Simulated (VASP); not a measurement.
Set up this calculation in VASP 6.6.1, as the native input.

| Property | Result |
| --- | --- |
| Task | single point |
| Functional | PBEsol |
| Potentials or basis | VASP PAW PBE potentials, release 64 (Zr_sv, Se, S) |
| Cutoff | 400 eV |
| k mesh | 6 × 6 × 1 |
| Occupations | fermi-dirac, width 0.1 eV |
| Spin | no spin polarisation |
| Dipole correction | yes |
| Further INCAR settings | ALGO = Normal; EDIFF = 1e-06; NBANDS = 33; NELMDL = -8 |

The structure of ZrSeS lies in POSCAR:

```
ZrSeS
1.0
    3.7500238300      0.0000000000      0.0000000000
   -1.8750119200      3.2476159000      0.0000000000
    0.0000000000      0.0000000000     22.8540056598
Zr Se S
2 2 2
Direct
    0.6666666667      0.3333333333      0.2625360337
    0.6666666667      0.3333333333      0.5353468916
    0.3333333333      0.6666666667      0.4646531084
    0.3333333333      0.6666666667      0.7374639663
    0.0000000000      0.0000000000      0.3229915964
    0.0000000000      0.0000000000      0.5958024543
```

One way to write it, as run:

INCAR

```
SYSTEM = ZrSeS
  ALGO = Normal
  DIPOL = 0.5 0.5 0.486
  EDIFF = 1E-6
  ENCUT = 400
  GGA = PS
  GGA_COMPAT = .FALSE.
  IDIPOL = 3
  ISIF = 2
  ISMEAR = -1
  LASPH = .TRUE.
  LCHARG = .FALSE.
  LDIPOL = .TRUE.
  LREAL = .FALSE.
  LWAVE = .FALSE.
  NBANDS = 33
  NELM = 120
  NELMDL = -8
  PREC = Accurate
  SIGMA = 0.1
```

KPOINTS

```
k-points
0
G
  6 6 1
  0 0 0
```

Potentials or basis: VASP PAW PBE potentials, release 64 (Zr_sv, Se, S).

The run is started by

```sh
$ cat potpaw_PBE.64/Zr_sv/POTCAR potpaw_PBE.64/Se/POTCAR potpaw_PBE.64/S/POTCAR > POTCAR
$ mpirun -np 1 vasp_std > vasp.out
```

Results of the run:

The largest force is 1.764 eV/Å. The band gap on the k mesh is zero (bands 24 and 25 overlap by 0.99 eV).

Caveat: the PAW data sets were made with another functional, which shifts forces and pressure a little.

Wall time 2.7 min on 1 thread of Intel Xeon 8481C, on a shared host, peak memory 0.3 GiB.
